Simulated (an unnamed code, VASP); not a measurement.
## CuO: VASP and the unnamed code over several settings

```
Cu O
1.0
     2.37267   -1.73382    0.00000
     2.37267    1.73382    0.00000
    -0.86121    0.00000    5.12443
Cu O
2 2
Cartesian
  0.7557 -0.8669 2.5622
  1.1863 0.8669 0.0000
  1.7268 0.2830 3.8433
  2.1574 -0.2830 1.2811
```

Single points on this cell with VASP 6.6.1 and the unnamed code. Each row is one pair of runs. Alike in all rows: spin: off; k mesh: 10 × 10 × 5; smearing: fermi-dirac, width 0.05 eV; the unnamed code's potentials, cutoff: unnamed-code PAW, 420 eV.

```csv
level,"VASP's potentials, cutoff","gap on the k mesh at the Fermi level (eV), VASP","gap on the k mesh at the Fermi level (eV), the unnamed code","pressure (GPa), VASP","pressure (GPa), the unnamed code","rms of the force components (eV/Å), VASP","rms of the force components (eV/Å), the unnamed code"
LDA,"VASP PAW LDA potentials, release 64 (Cu_sv_GW, O), 820 eV",none,none,-15.7,-15.3,0.227,0.236
PBE+D3(BJ),"VASP PAW PBE potentials, release 64 (Cu_sv_GW, O), 820 eV",none,none,-6.1,-5.2,0.152,0.154
PBEsol+D4,"VASP PAW PBE potentials, release 64 (Cu_sv_GW, O), 820 eV",none,none,-12.0,-11.3,0.190,0.192
revPBE,"VASP PAW PBE potentials, release 64 (Cu_sv_GW, O), 820 eV",?,none,?,2.8,?,0.133
RPBE+D4,"VASP PAW PBE potentials, release 64 (Cu_sv_GW, O), 820 eV",none,none,-5.3,-4.5,0.119,0.120
BLYP,"VASP PAW PBE potentials, release 64 (Cu_sv_GW, O), 820 eV",none,none,4.6,5.2,0.129,0.140
```

Q: Fill in what VASP gave in row 4.

A: gap on the k mesh at the Fermi level (eV): none; pressure (GPa): 2.1; rms of the force components (eV/Å): 0.132.

A gap of «none» marks a metal or a gap that the smearing closes.

Wall times: revPBE single point in the unnamed code, 4.1 s on 2 threads. Between them, the runs used 1 to 2 threads of various AMD EPYC, Arm Neoverse and Intel Xeon processors. Each time covers all that its run computed. The hosts were shared with other jobs. The unnamed code was a development build.
